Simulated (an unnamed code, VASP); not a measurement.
# Hf5C3 in VASP and in the unnamed code

```
Hf C
1.0
     5.23302   -2.30337    0.06632
     5.23302    2.30337    0.06632
    -5.16582    0.00000    5.11682
Hf C
5 3
Direct
  0.71769 0.71769 0.81822
  0.90902 0.90902 0.60201
  0.09098 0.09098 0.39799
  0.28231 0.28231 0.18178
  0.50000 0.50000 0.00000
  0.80259 0.80259 0.20373
  0.00000 0.00000 0.00000
  0.19741 0.19741 0.79627
```

Change from the starting cell: built by hand: Hf5C3 ordered-vacancy rocksalt, monoclinic (C2/m, No. 12).

Alike in both runs: functional PBE; k mesh 4 × 4 × 3; occupations gaussian, width 0.2 eV; no spin polarisation.

The unnamed code relaxed the structure, and its values are those at the end. VASP's run is a single point on that final structure, the one shown.

|  | VASP | unnamed code |
| --- | --- | --- |
| version | VASP 6.6.1 | unnamed code |
| potentials or method | VASP PAW PBE potentials, release 64 (Hf_pv, C) | scalar-relativistic, plane waves, PAW |
| plane-wave cutoff (eV) | 520 | 420 |
| valence electrons in the cell | 62 | 142 |

VASP gave:

- gap on the k mesh at the Fermi level (eV): none
- pressure (GPa): -0.6
- rms of the force components (eV/Å): 0.023

Task: What did the unnamed code give for the same quantities?

Result: gap on the k mesh at the Fermi level (eV): none; pressure (GPa): 0.0; rms of the force components (eV/Å): 0.014.

A gap of «none» marks a metal or a gap that the smearing closes. VASP's potentials hold 62 valence electrons a cell and the unnamed code's 142, so a difference there can come from the potentials and not from the codes.

The k mesh is coarse, so the values compare programs but aren't converged. Spin-orbit coupling is off throughout.

Cost of the runs:

- unnamed code: 34 s of wall time on 1 thread of an Intel Xeon 6975P-C (Granite Rapids), started by `dft run input.yaml --threads 1 --pin off --max-ram 2560MiB --backend cpu --events-out ev --progress --plain --runs-dir out`.

Each time is that of a single run on a host shared with other jobs, which can slow it. The unnamed code's time covers its whole relaxation, of 5 steps. The unnamed code was a development build. These times show the scale of the cost.
